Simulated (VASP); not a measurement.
# MgS (Imm2) in VASP: single point with PBEsol

Aim: the single point of MgS with PBEsol.

Program: VASP 6.6.1. These are calculated values, not measurements. Logs are shortened: lines on timing, memory, paths and dates and some standing lists are left out, and cuts for length are marked.

## Step 1: The cell of the first run

It takes space group Imm2 (No. 44, orthorhombic). Conventional cell: a = 3.933 Å, b = 4.077 Å, c = 5.765 Å, α = 90.00°, β = 90.00°, γ = 90.00°. Mg (site symmetry mm2) has 4 S at 2.44 to 2.50 Å within 3.2 Å. Within 3.2 Å of S (site symmetry mm2) lie 4 Mg at 2.44 to 2.50 Å.

## Step 2: Single point, PBEsol

Input file INCAR:

```
PREC = Accurate
ENCUT = 600
EDIFF = 1E-6
ISMEAR = 0
SIGMA = 0.02
LREAL = F
LASPH = T
NELM = 120
ALGO = Normal
ISIF = 2
LWAVE = F
LCHARG = F
GGA = PS
NBANDS = 16
GGA_COMPAT = F
```

Input file KPOINTS:

```
Automatic mesh
0
Gamma
  6 4 6
```

Input file POSCAR:

```
MgS
1.0
    4.0766321071      0.0000000000      0.0000000000
    0.0000000000      5.7652284717      0.0000000000
    0.0000000000      0.0000000000      3.9330819989
Mg S
2 2
Direct
    0.0000000000      0.0000000000      0.0000000000
    0.5000000000      0.5000000000      0.4999970000
    0.5000000000      0.2500000000      0.0000000000
    0.0000000000      0.7500000000      0.4999970000
```

Potentials or basis: VASP PAW PBE potentials, release 64 (Mg, S).

Launch:

```
$ cat potpaw_PBE.64/Mg/POTCAR potpaw_PBE.64/S/POTCAR > POTCAR
$ mpirun -np 1 vasp_std > vasp.out
```

OUTCAR:

```text
PREC = Accurate
   ENCUT = 600
   EDIFF = 1E-6
   ISMEAR = 0
   LREAL = F
   LASPH = T
   NELM = 120
   ISIF = 2
   GGA = PS

 ion  position               nearest neighbor table
   1  0.000  0.000  0.000-   4 2.44   4 2.44   3 2.50   3 2.50
   2  0.500  0.500  0.500-   3 2.44   3 2.44   4 2.50   4 2.50
   3  0.500  0.250  0.000-   2 2.44   2 2.44   1 2.50   1 2.50
   4  0.000  0.750  0.500-   1 2.44   1 2.44   2 2.50   2 2.50

  LATTYP: Found a simple orthorhombic cell.
 ALAT       =     3.9330819989
 B/A-ratio  =     1.0364981224
 C/A-ratio  =     1.4658297166

  Lattice vectors:

 A1 = (   0.0000000000,   0.0000000000,   3.9330819989)
 A2 = (   4.0766321071,   0.0000000000,   0.0000000000)
 A3 = (   0.0000000000,   5.7652284717,   0.0000000000)

Analysis of symmetry for initial positions (statically):
=====================================================================
 Subroutine PRICEL returns following result:

  LATTYP: Found a body centered orthorhombic cell.
 ALAT       =     3.9330819989
 B/A-ratio  =     1.0364981224
 C/A-ratio  =     1.4658297166

  Lattice vectors:

 A1 = (  -2.0383160536,  -2.8826142358,  -1.9665292002)
 A2 = (   2.0383160536,  -2.8826142359,   1.9665292002)
 A3 = (  -2.0383160536,   2.8826142359,   1.9665527987)

   2 primitive cells build up your supercell.

 Routine SETGRP: Setting up the symmetry group for a
 simple orthorhombic supercell.

 Subroutine GETGRP returns: Found  4 space group operations
 (whereof  4 operations were pure point group operations)
 out of a pool of  8 trial point group operations.

The static configuration has the point symmetry C_2v.

Analysis of symmetry for dynamics (positions and initial velocities):
=====================================================================
 Subroutine PRICEL returns following result:

  LATTYP: Found a body centered orthorhombic cell.
 ALAT       =     3.9330819989
 B/A-ratio  =     1.0364981224
 C/A-ratio  =     1.4658297166

  Lattice vectors:

 A1 = (  -2.0383160536,  -2.8826142358,  -1.9665292002)
 A2 = (   2.0383160536,  -2.8826142359,   1.9665292002)
 A3 = (  -2.0383160536,   2.8826142359,   1.9665527987)

   2 primitive cells build up your supercell.

 Routine SETGRP: Setting up the symmetry group for a
 simple orthorhombic supercell.

 Subroutine GETGRP returns: Found  4 space group operations
 (whereof  4 operations were pure point group operations)
 out of a pool of  8 trial point group operations.

The dynamic configuration has the point symmetry C_2v.

 Subroutine INISYM returns: Found  4 space group operations
 (whereof  4 operations are pure point group operations),
 and found     2 'primitive' translations

----------------------------------------------------------------------------------------

                                     Primitive cell

  volume of cell :      46.2191

  direct lattice vectors                    reciprocal lattice vectors
    -2.038316054 -2.882614236 -1.966529200    -0.245300526 -0.173453664  0.000000000
     2.038316054 -2.882614236  1.966529200     0.000001472 -0.173453664  0.254253535
    -2.038316054  2.882614236  1.966552799    -0.245299054  0.000000000  0.254253535

  length of vectors
     4.041216928  4.041216928  4.041228412     0.300430560  0.307784069  0.353293767

  position of ions in fractional coordinates (direct lattice)
     0.000000000  0.000000000  0.000000000
     0.250000000  0.749997000  0.499997000

  ion indices of the primitive-cell ions
   primitive index   ion index
                 1           1
                 2           4

----------------------------------------------------------------------------------------

 KPOINTS: Automatic mesh

Automatic generation of k-mesh.
 Grid dimensions read from file:
 generate k-points for:    6    4    6

 Generating k-lattice:

  Cartesian coordinates                     Fractional coordinates (reciprocal lattice)
     0.040883421  0.000000000  0.000000000     0.166666667  0.000000000  0.000000000
     0.000000000  0.043363416  0.000000000     0.000000000  0.250000000  0.000000000
     0.000000000  0.000000000  0.042375589     0.000000000  0.000000000  0.166666667

  Length of vectors
     0.040883421  0.043363416  0.042375589

  Shift w.r.t. Gamma in fractional coordinates (k-lattice)
     0.000000000  0.000000000  0.000000000

 Subroutine IBZKPT returns following result:
 ===========================================

 Found     48 irreducible k-points:

 Following reciprocal coordinates:
            Coordinates               Weight
  0.000000  0.000000  0.000000      1.000000
  0.166667  0.000000  0.000000      2.000000
  0.333333  0.000000  0.000000      2.000000
  0.500000  0.000000  0.000000      1.000000
  0.000000  0.250000  0.000000      2.000000
  0.166667  0.250000  0.000000      4.000000
[... 16 lines left out ...]
  0.333333  0.500000  0.166667      4.000000
  0.500000  0.500000  0.166667      2.000000
 [... further k-points ...]
   k-points           NKPTS =     48   k-points in BZ     NKDIM =     48   number of bands    NBANDS=     16
   number of dos      NEDOS =    301   number of ions     NIONS =      4
   total plane-waves  NPLWV =  55296
   dimension x,y,z NGX =    36 NGY =   48 NGZ =   32
   dimension x,y,z NGXF=    72 NGYF=   96 NGZF=   64
   ions per type =               2   2
   NGX,Y,Z   is equivalent  to a cutoff of  14.68, 13.84, 13.53 a.u.
   NGXF,Y,Z  is equivalent  to a cutoff of  29.36, 27.68, 27.05 a.u.
 SYSTEM =  unknown system
   PREC   = accura    normal or accurate (medium, high low for compatibility)
   ISTART =      0    job   : 0-new  1-cont  2-samecut
   ICHARG =      2    charge: 1-file 2-atom 10-const
   ISPIN  =      1    spin polarized calculation?
   LNONCOLLINEAR =      F non collinear calculations
   LSORBIT =      F    spin-orbit coupling
   LASPH  =      T    aspherical Exc in radial PAW
   ENCUT  =  600.0 eV  44.10 Ry    6.64 a.u.   8.14 11.51  7.86*2*pi/ulx,y,z
   NELM   =    120;   NELMIN=  2; NELMDL= -5     # of ELM steps
   EDIFF  = 0.1E-05   stopping-criterion for ELM
   LREAL  =      F    real-space projection
   EDIFFG = 0.1E-04   stopping-criterion for IOM
   NSW    =      0    number of steps for IOM
   IBRION =     -1    ionic relax: 0-MD 1-quasi-New 2-CG
   NFREE  =      0    steps in history (QN), initial steepest desc. (CG)
   ISIF   =      2    stress and relaxation
   ISYM   =      2    0-nonsym 1-usesym 2-fastsym
   POTIM  = 0.5000    time-step for ionic-motion
   TEBEG  =    0.0;   TEEND  =   0.0 temperature during run
   PSTRESS=    0.0 pullay stress
   NELECT =      16.0000    total number of electrons
   NUPDOWN=      -1.0000    fix difference up-down
   EMIN   =  10.00;   EMAX   =-10.00  energy-range for DOS
   EFERMI =   0.00;   METHOD = LEGACY
   ISMEAR =     0;   SIGMA  =   0.02  broadening in eV -4-tet -1-fermi 0-gaus
   EFERMI_NEDOS =   21; number of points for ismear=-14 and -15
   IALGO  =     38    algorithm
   IMIX   =      4    mixing-type and parameters
     AMIX     =   0.40;   BMIX     =  1.00
     AMIX_MAG =   1.60;   BMIX_MAG =  1.00
  volume/ion in A,a.u.               =      23.11       155.95
  Fermi-wavevector in a.u.,A,eV,Ry     =   0.912356  1.724103 11.325408  0.832394
  Thomas-Fermi vector in A             =   2.036743
   LORBIT       =      0    0 simple, 1 ext, 2 COOP (PROOUT), +10 PAW based schemes
   GGA     = PS    functional components
   LHFCALC =     F    Hartree Fock is set to
   AEXX    =    0.0000 exact exchange contribution
   IVDW    =     0    specifies the selected vdW correction
   LEPSILON=     F    determine dielectric tensor
   LRPA    =     F    only Hartree local field effects (RPA)
 non-spin polarized calculation
 Gauss-broadening in eV      SIGMA  =   0.02
  energy-cutoff  :      600.00
  volume of cell :       92.44
 maximum number of plane-waves:      3108
 NGX is ok and might be reduce to    36

 number of electron      15.9999999 magnetization

 Free energy of the ion-electron system (eV)
  ---------------------------------------------------
  ext. energy  EPLUGINS =         0.00000000
  ---------------------------------------------------
  free energy    TOTEN  =       -17.80641178 eV

  energy without entropy =      -17.80641178  energy(sigma->0) =      -17.80641178

 E-fermi :   1.1110     XC(G=0):  -8.5059

 val. band max:        0.9676379741   @ k =   0.0000   0.0000   0.0000
 cond. band min:       4.0834119868   @ k =   0.0000   0.0000   0.0000
 fundamental gap:      3.1157740127
 Fermi energy:         1.1110276316

 k-point     1 :       0.0000    0.0000    0.0000
  band No.  band energies     occupation
      1     -10.3207      2.00000
      2      -9.4606      2.00000
      3      -1.9668      2.00000
      4      -0.1974      2.00000
      5       0.0393      2.00000
      6       0.8485      2.00000
[... 8 lines left out ...]
     15      11.4801      0.00000
     16      11.6000      0.00000

 k-point     2 :       0.1667    0.0000    0.0000
  band No.  band energies     occupation
      1     -10.2245      2.00000
      2      -9.4644      2.00000
      3      -1.8120      2.00000
      4      -0.6618      2.00000
      5       0.1264      2.00000
      6       0.1313      2.00000
[... 8 lines left out ...]
     15      10.7994      0.00000
     16      10.9741      0.00000

 k-point     3 :       0.3333    0.0000    0.0000
  band No.  band energies     occupation
      1      -9.9786      2.00000
      2      -9.5204      2.00000
      3      -1.5374      2.00000
      4      -1.1263      2.00000
      5      -0.9296      2.00000
      6       0.1407      2.00000
[... 8 lines left out ...]
     15       9.5428      0.00000
     16      10.3143      0.00000
[... 362 lines left out ...]
 k-point    23 :       0.3333    0.5000    0.1667
  band No.  band energies     occupation
      1      -9.6828      2.00000
      2      -9.6828      2.00000
      3      -1.7978      2.00000
      4      -1.7978      2.00000
      5      -0.1086      2.00000
      6      -0.1086      2.00000
[... 8 lines left out ...]
     15       9.1490      0.00000
     16       9.1490      0.00000

 k-point    24 :       0.5000    0.5000    0.1667
  band No.  band energies     occupation
      1      -9.6221      2.00000
      2      -9.6221      2.00000
      3      -2.0703      2.00000
      4      -2.0703      2.00000
      5       0.0804      2.00000
      6       0.0804      2.00000
[... 8 lines left out ...]
     15       9.6699      0.00000
     16       9.6699      0.00000

 [... further k-points ...]

------------------------ aborting loop because EDIFF is reached ----------------------------------------

  FORCE on cell =-STRESS in cart. coord.  units (eV):
  Direction    XX          YY          ZZ          XY          YZ          ZX
  --------------------------------------------------------------------------------------
  -------------------------------------------------------------------------------------
  Total       -1.6956191     -0.9280128      0.3208412      0.0000000      0.0000000      0.0000000
  in kB      -29.3892053    -16.0847208      5.5609579      0.0000000      0.0000000      0.0000000
  external PRESSURE =     -13.3043227 kB  Pullay stress =       0.0000000 kB

 VOLUME and BASIS-vectors are now :
 -----------------------------------------------------------------------------
  energy-cutoff  :      600.00
  volume of cell :       92.44
      direct lattice vectors                 reciprocal lattice vectors
     4.076632107  0.000000000  0.000000000     0.245300526  0.000000000  0.000000000
     0.000000000  5.765228472  0.000000000     0.000000000  0.173453664  0.000000000
     0.000000000  0.000000000  3.933081999     0.000000000  0.000000000  0.254253535

 POSITION                                       TOTAL-FORCE (eV/Angst)
 -----------------------------------------------------------------------------------
      0.00000      0.00000      0.00000         0.000000      0.195659      0.000000
      2.03832      2.88261      1.96653         0.000000      0.195659      0.000000
      2.03832      1.44131      0.00000         0.000000     -0.195659      0.000000
      0.00000      4.32392      1.96653        -0.000000     -0.195659     -0.000000
 -----------------------------------------------------------------------------------
    total drift:                                0.000000     -0.001161      0.006624

  FREE ENERGIE OF THE ION-ELECTRON SYSTEM (eV)
  ---------------------------------------------------
  free  energy   TOTEN  =       -17.8064117809 eV

  energy  without entropy=      -17.8064117809  energy(sigma->0) =      -17.80641178
```

It took 74 s on 1 thread of Intel Xeon 8481C, shared host; peak memory 0.27 GiB.

Results:

```
Free energy            : -17.8064 eV
Pressure               : -1.3 GPa
Largest force          : 0.196 eV/Å
Band gap on the k mesh : 3.12 eV
```

Forces on the atoms (eV/Å):
```
Mg   0.000  0.196  0.000
Mg   0.000  0.196  0.000
S    0.000 -0.196  0.000
S    0.000 -0.196  0.000
```

Caveat: the PAW data sets were made with another functional, which shifts forces and pressure a little.
